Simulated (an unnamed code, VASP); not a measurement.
# Two plane-wave programs on SnO2

INCAR

```
  PREC = Accurate
  ENCUT = 520
  EDIFF = 1E-6
  ISMEAR = 0
  SIGMA = 0.05
  LREAL = False
  LASPH = True
  NELM = 80
  ALGO = Normal
  ISIF = 2
  LWAVE = False
  LCHARG = True
  GGA = PE
  IVDW = 12
  LELF = True
  LVHAR = True
  NBANDS = 35
```

File KPOINTS:

```
regular mesh
0
Gamma
  8 6 6
```

File POSCAR:

```
SnO2
1.0
    1.6186264610     -2.8035432689      0.0000000000
    1.6186264610      0.9345144230      4.2918257460
   -4.8558793830     -2.8035432689      0.0000000000
Sn O
2 4
Direct
    0.5000000000      0.4590178198     -0.0125429783
    0.0000000000      0.5409821802      0.5125429783
    0.5000000000      0.7460447061      0.7646400351
    1.0000000000      0.7155554097      0.2225600035
    0.5000000000      0.2844445903      0.2774399965
    1.0000000000      0.2539552939      0.7353599649
```

Input for the unnamed code:

```yaml
crystal:
  lattice:
    - [1.618626461, -2.8035432689, 0.0]
    - [1.618626461, 0.934514423, 4.291825746]
    - [-4.855879383, -2.8035432689, 0.0]
  atoms:
    - { symbol: Sn, position: [0.5, 0.4590178198, -0.0125429783] }
    - { symbol: Sn, position: [0.0, 0.5409821802, 0.5125429783] }
    - { symbol: O, position: [0.5, 0.7460447061, 0.7646400351] }
    - { symbol: O, position: [1.0, 0.7155554097, 0.2225600035] }
    - { symbol: O, position: [0.5, 0.2844445903, 0.2774399965] }
    - { symbol: O, position: [1.0, 0.2539552939, 0.7353599649] }
basis:
  ecutwfc: 520.0
kpoints:
  mp_grid: { grid: [8, 6, 6] }
hamiltonian:
  xc: pbe
  pseudopotentials: { kind: paw, paw: { folder: soft_1 } }
  dispersion: d3bj
scf:
  occupations: { method: gaussian, width: 0.05 }
output:
  forces: true
  stress: true
  eigenvalues: true
```

Change from the starting cell: mode 4 frozen in at -0.176 Å and mode 5 at +0.000 Å (largest displacements).

Alike in both runs: task single point; functional PBE; dispersion D3(BJ); k mesh 8 × 6 × 6; occupations gaussian, width 0.05 eV; no spin polarisation.

|  | VASP | unnamed code |
| --- | --- | --- |
| version | VASP 6.6.1 | unnamed code |
| potentials or method | VASP PAW PBE potentials, release 64 (Sn_d, O) | scalar-relativistic, plane waves, PAW |
| plane-wave cutoff (eV) | 520 | 520 |
| valence electrons in the cell | 52 | 52 |

|  | VASP | unnamed code | unnamed code less VASP |
| --- | --- | --- | --- |
| gap on the k mesh at the Fermi level (eV) | 1.32 | 1.36 | +0.031 |
| least direct gap on the mesh (eV) | 1.36 | 1.38 | +0.028 |
| pressure (GPa) | -0.7 | -1.3 | -0.65 |
| traceless stress, the component that is largest in VASP (GPa) | -1.00 | -0.55 | +0.446 |
| rms of the force components (eV/Å) | 0.125 | 0.132 | +0.0069 |

Atom by atom the forces differ by 0.027 eV/Å (rms over components).

Run times:

- unnamed code: 8.2 s of wall time on 2 threads of an AMD EPYC 7R43 (Zen 3), started by `dft run input.yaml --threads 2 --pin off --max-ram 4096MiB --backend cpu --events-out ev --progress --plain --runs-dir out`.

Each run was timed once on a shared host, so it is rough. A run may also have computed things that aren't shown. The unnamed code was a development build.
